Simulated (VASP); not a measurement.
Input of a VASP 6.6.1 run:

INCAR

```
SYSTEM = W
PREC = Accurate
ENCUT = 500
EDIFF = 1E-6
ISMEAR = 0
SIGMA = 0.1
LREAL = .FALSE.
LASPH = .TRUE.
NELM = 120
ALGO = Normal
ISIF = 2
LWAVE = .FALSE.
LCHARG = .FALSE.
GGA = PE
NBANDS = 13
GGA_COMPAT = .FALSE.
```

Contents of KPOINTS:

```
regular mesh
0
G
  18 18 18
  0 0 0
```

POSCAR

```
W
1.0
   -1.5918076821      1.5918076821      1.5918076821
    1.5918076821     -1.5918076821      1.5918076821
    1.5918076821      1.5918076821     -1.5918076821
W
1
Direct
    0.0000000000      0.0000000000      0.0000000000
```

Potentials or basis: VASP PAW PBE potentials, release 64 (W_sv).

Launch:

```bash
$ cat potpaw_PBE.64/W_sv/POTCAR > POTCAR
$ mpirun -np 1 vasp_std > vasp.out
```

**Question.** Predict the band gap on the k mesh.

**Answer.** Zero (bands 7 and 8 overlap by 6.24 eV).

**Question.** Predict the pressure.

**Answer.** 0.5 GPa.

Caveat: spin-orbit coupling is left out, which moves the levels of the heavy elements.

Cost: the PBE single point behind this took 14 s on one MPI rank of Intel Xeon 8481C. The host was shared with other jobs.
